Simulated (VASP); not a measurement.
Here is a VASP 6.6.1 calculation.

File INCAR:

```
SYSTEM = Mg32ZnO32
PREC = Accurate
ENCUT = 520
EDIFF = 1E-6
ISMEAR = -1
SIGMA = 0.05
LREAL = Auto
LASPH = .True.
NELM = 60
ALGO = Normal
ISIF = 2
LWAVE = .False.
LCHARG = .False.
GGA = PS
NELECT = 266.0
ISYM = 0
NBANDS = 172
```

The input KPOINTS:

```
Automatic mesh
0
Gamma
  1 1 1
  0.25 0.25 0.25
```

Contents of POSCAR:

```
Mg32ZnO32
1.0
    8.4288080000      0.0000000000      0.0000000000
    0.0000000000      8.4288080000      0.0000000000
    0.0000000000      0.0000000000      8.4288080000
O Mg Zn
32 32 1
Direct
    0.2501010000      0.0004650000      0.0004270000
    0.2482030000      0.9950100000      0.5010470000
    0.2482140000      0.5010690000      0.9949780000
    0.2461460000      0.5033050000      0.5033570000
    0.7490860000      0.0001970000      0.0001570000
    0.7488010000      0.0005170000      0.4991580000
    0.7488150000      0.4991920000      0.0004670000
    0.7543330000      0.5011310000      0.5010990000
    0.0000490000      0.2505170000      0.0004300000
    0.9945750000      0.2486210000      0.5010460000
    0.9997790000      0.7495060000      0.0001560000
    0.0001130000      0.7492050000      0.4991610000
    0.5006540000      0.2486320000      0.9949590000
    0.5029330000      0.2465200000      0.5034450000
    0.4987740000      0.7492300000      0.0004710000
    0.5007110000      0.7547700000      0.5010990000
    0.0000500000      0.0004640000      0.2504820000
    0.9997730000      0.0001870000      0.7494720000
    0.9945540000      0.5010760000      0.2485960000
    0.0001140000      0.4991930000      0.7491720000
    0.5006530000      0.9949670000      0.2485960000
    0.4987760000      0.0005180000      0.7491780000
    0.5030940000      0.5035400000      0.2464050000
    0.5007160000      0.5011400000      0.7547610000
    0.2457360000      0.2461840000      0.2462370000
    0.2482110000      0.2486330000      0.7547210000
    0.2482210000      0.7547520000      0.2486070000
    0.2501100000      0.7492110000      0.7491790000
    0.7543360000      0.2486440000      0.2486070000
    0.7488060000      0.2505290000      0.7491830000
    0.7488190000      0.7492350000      0.2504970000
    0.7491200000      0.7495350000      0.7494950000
    0.9991190000      0.9995330000      0.9994950000
    0.9939680000      0.9943760000      0.5003620000
    0.9939560000      0.5003900000      0.9943340000
    0.9969560000      0.5008660000      0.5008420000
    0.4999670000      0.9943570000      0.9943170000
    0.5004490000      0.9973680000      0.5008510000
    0.5004660000      0.5008890000      0.9973240000
    0.5289710000      0.5294130000      0.5294000000
    0.2484060000      0.2488310000      0.9972620000
    0.2198980000      0.2203350000      0.5293760000
    0.2488920000      0.7553110000      0.9943510000
    0.2484830000      0.7523980000      0.5008330000
    0.7549090000      0.2493140000      0.9943340000
    0.7519850000      0.2489010000      0.5008400000
    0.7497440000      0.7501590000      0.9995350000
    0.7549250000      0.7553350000      0.5004090000
    0.2484120000      0.9972740000      0.2488120000
    0.2488890000      0.9943970000      0.7552560000
    0.2198200000      0.5294670000      0.2202460000
    0.2484890000      0.5008510000      0.7523810000
    0.7549050000      0.9943770000      0.2492830000
    0.7497430000      0.9995730000      0.7501170000
    0.7520150000      0.5008720000      0.2488630000
    0.7549230000      0.5004380000      0.7552980000
    0.9968530000      0.2488320000      0.2488140000
    0.9939880000      0.2493060000      0.7552580000
    0.9939710000      0.7553090000      0.2492790000
    0.9991590000      0.7501560000      0.7501220000
    0.5290900000      0.2201940000      0.2201840000
    0.5004330000      0.2489030000      0.7523960000
    0.5004510000      0.7524360000      0.2488660000
    0.5000220000      0.7553350000      0.7553020000
    0.3744620000      0.3747680000      0.3745590000
```

Potentials or basis: VASP PAW PBE potentials, release 64 (O, Mg, Zn).

Launch:

```bash
$ cat potpaw_PBE.64/O/POTCAR potpaw_PBE.64/Mg/POTCAR potpaw_PBE.64/Zn/POTCAR > POTCAR
$ mpirun -np 1 vasp_std > vasp.out
```

**Question.** Estimate the largest force.

**Answer.** 0.101 eV/Å.

Forces in eV/Å, atoms in the order of the input:
```
O    0.001  0.008  0.009
O    0.008 -0.010 -0.004
O    0.007 -0.005 -0.009
O   -0.065  0.058  0.052
O   -0.006  0.003  0.002
O   -0.010  0.007 -0.004
O   -0.009 -0.004  0.007
O    0.011 -0.006 -0.006
O    0.006  0.004  0.009
O   -0.008  0.008 -0.004
O    0.000 -0.004  0.002
O    0.006 -0.009 -0.005
O   -0.003  0.007 -0.009
O    0.057 -0.065  0.050
O   -0.005 -0.008  0.007
O   -0.007  0.011 -0.005
O    0.006  0.008  0.004
O   -0.001  0.001 -0.005
O   -0.006 -0.004  0.008
O    0.006 -0.005 -0.009
O   -0.003 -0.008  0.007
O   -0.005  0.007 -0.008
O    0.048  0.047 -0.061
O   -0.007 -0.006  0.009
O   -0.042 -0.042 -0.047
O    0.005  0.005  0.007
O    0.004  0.006  0.005
O    0.002 -0.009 -0.009
O    0.006  0.003  0.004
O   -0.009  0.003 -0.007
O   -0.009 -0.007  0.003
O   -0.004 -0.002 -0.002
Mg   0.002  0.002  0.002
Mg   0.005  0.005  0.000
Mg   0.004  0.000  0.003
Mg  -0.010 -0.001  0.000
Mg   0.000  0.004  0.004
Mg   0.001 -0.010  0.000
Mg   0.001  0.000 -0.009
Mg   0.017  0.016  0.018
Mg   0.001 -0.001 -0.009
Mg  -0.019 -0.019  0.024
Mg   0.001 -0.001  0.001
Mg   0.001  0.011  0.001
Mg   0.001  0.001  0.001
Mg   0.011  0.001  0.001
Mg   0.000 -0.001  0.001
Mg  -0.003 -0.005 -0.002
Mg   0.000 -0.009  0.000
Mg   0.000  0.002 -0.001
Mg  -0.022  0.025 -0.020
Mg   0.001  0.000  0.011
Mg   0.001  0.001  0.001
Mg   0.001  0.001  0.000
Mg   0.010  0.002  0.001
Mg  -0.002 -0.002 -0.004
Mg  -0.008 -0.001  0.000
Mg   0.002  0.000  0.000
Mg   0.001  0.000  0.001
Mg   0.001 -0.001  0.000
Mg   0.026 -0.022 -0.020
Mg   0.002  0.001  0.010
Mg   0.003  0.009  0.001
Mg  -0.001 -0.004 -0.004
Zn  -0.002  0.001  0.002
```

Caveat: the cell carries a net charge on a neutralising background, which shifts energy and pressure; the PAW data sets were made with another functional, which shifts forces and pressure a little.

The PBEsol single point behind this (65 atoms in its input) took 16 min on one MPI rank of Intel Xeon Platinum 8375C (Ice Lake). The host was shared with other jobs.
